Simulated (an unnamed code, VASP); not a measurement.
## One calculation of Si, two programs

File INCAR:

```
PREC = Accurate
ENCUT = 520
EDIFF = 1E-7
ISMEAR = 0
SIGMA = 0.1
LREAL = False
LASPH = True
NELM = 80
ALGO = Normal
ISIF = 2
LWAVE = False
LCHARG = False
GGA = PS
NBANDS = 16
```

KPOINTS

```
regular mesh
0
Gamma
  12 12 12
```

POSCAR

```
Si
1.0
    0.0092564467      2.6339378708      4.7140530061
    2.2835929423      0.0084294918      4.7140530061
    2.2928493890      2.6423673627      0.0000000000
Si
4
Direct
    0.7155968195      0.2843874949      0.7293521942
    0.2843874949      0.7155968195      0.2706634914
    0.7800694184      0.7800694184      0.2199305816
    0.2199462672      0.2199462672      0.7800537328
```

Input for the unnamed code:

```yaml
crystal:
  lattice:
    - [0.0092564467, 2.6339378708, 4.7140530061]
    - [2.2835929423, 0.0084294918, 4.7140530061]
    - [2.292849389, 2.6423673627, 0.0]
  atoms:
    - { symbol: Si, position: [0.7155968195, 0.2843874949, 0.7293521942] }
    - { symbol: Si, position: [0.2843874949, 0.7155968195, 0.2706634914] }
    - { symbol: Si, position: [0.7800694184, 0.7800694184, 0.2199305816] }
    - { symbol: Si, position: [0.2199462672, 0.2199462672, 0.7800537328] }
basis:
  ecutwfc: 420
kpoints:
  mp_grid: { grid: [12, 12, 12] }
hamiltonian:
  xc: pbesol
scf:
  occupations: { method: gaussian, width: 0.1 }
output:
  forces: true
  stress: true
  eigenvalues: true
  populations: true
```

Alike in both runs: task single point; functional PBEsol; k mesh 12 × 12 × 12; occupations gaussian, width 0.1 eV; no spin polarisation.

|  | VASP | unnamed code |
| --- | --- | --- |
| version | VASP 6.6.1 | unnamed code |
| potentials or method | VASP PAW PBE potentials, release 64 (Si) | scalar-relativistic, plane waves, PAW |
| plane-wave cutoff (eV) | 520 | 420 |
| valence electrons in the cell | 16 | 16 |

The unnamed code gave:

```
gap on the k mesh at the Fermi level (eV)                     : none
pressure (GPa)                                                : 10.0
traceless stress, the component that is largest in VASP (GPa) : 13.34
rms of the force components (eV/Å)                            : 0.415
```

What did VASP give for the same quantities?

gap on the k mesh at the Fermi level (eV): none; pressure (GPa): 10.2; traceless stress, the component that is largest in VASP (GPa): 13.42; rms of the force components (eV/Å): 0.417.

VASP's potentials were made for PBE, not for PBEsol. Atom by atom the forces differ by 0.002 eV/Å (rms over components). A gap of «none» marks a metal or a gap that the smearing closes. The functional is the same, so the differences come from potentials, cutoffs and numerics.

Run times:

|  | unnamed code | VASP |
| --- | --- | --- |
| wall time | 75 s | not given |
| run on | 1 thread | 1 core |
| processor | not recorded | Intel Xeon 6975P-C (Granite Rapids) |
| launch command | `dft run input.yaml --threads 1 --pin off --max-ram 1331MiB --backend cpu --events-out ev --progress --plain --runs-dir out` | `mpirun -np 1 vasp_std > vasp.out` |

Each run was timed once on a host shared with other jobs, which can slow it. A time includes anything else that the run computed. The unnamed code was a development build. These times show the scale of the cost.
